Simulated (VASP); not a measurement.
Here is a VASP 6.6.1 calculation.

The input INCAR:

```
SYSTEM = In3SbAs2
PREC = Accurate
ENCUT = 520
EDIFF = 1E-6
ISMEAR = 0
SIGMA = 0.1
LREAL = .FALSE.
LASPH = .TRUE.
NELM = 100
ALGO = Normal
ISIF = 2
LWAVE = .FALSE.
LCHARG = .FALSE.
GGA = PE
NBANDS = 66
```

File KPOINTS:

```
Automatic mesh
0
G
  4 4 2
  0 0 0
```

The input POSCAR:

```
In3SbAs2
1.0
    5.5264928000      0.0000000000      0.0000000000
    0.0000000000      5.8927248500      0.0000000000
    0.0000000000      0.0000000000      9.4797354800
In Sb As
6 2 4
Direct
    0.0000000000      0.0000000000      0.6666666700
    0.0000000000      0.0000000000      0.0000000000
    0.0000000000      0.0000000000      0.3333333300
    0.5000000000      0.5000000000      0.6666666700
    0.5000000000      0.5000000000      0.0000000000
    0.5000000000      0.5000000000      0.3333333300
    0.5000000000      0.0000000000      0.6116666600
    0.0000000000      0.5000000000      0.3883333400
    0.5000000000      0.0000000000      0.9449999900
    0.5000000000      0.0000000000      0.2783333300
    0.0000000000      0.5000000000      0.7216666700
    0.0000000000      0.5000000000      0.0550000100
```

Potentials or basis: VASP PAW PBE potentials, release 64 (In_d, Sb, As).

Command:

```sh
$ cat potpaw_PBE.64/In_d/POTCAR potpaw_PBE.64/Sb/POTCAR potpaw_PBE.64/As/POTCAR > POTCAR
$ mpirun -np 1 vasp_std > vasp.out
```

Task: Estimate the pressure.

Result: 1.0 GPa.

Task: Estimate the largest force.

Result: 0.542 eV/Å.

Stress tensor (GPa, compression positive):
```
 8.19  0.00  0.00
 0.00  0.41  0.00
 0.00  0.00 -5.47
```

Caveat: the stress differs along the axes, from -5 to 8 GPa.

Time and hardware: the PBE single point behind this (12 atoms in its input) took 7.6 min on one MPI rank of Intel Xeon 8481C. The host was shared, so the time is rough.
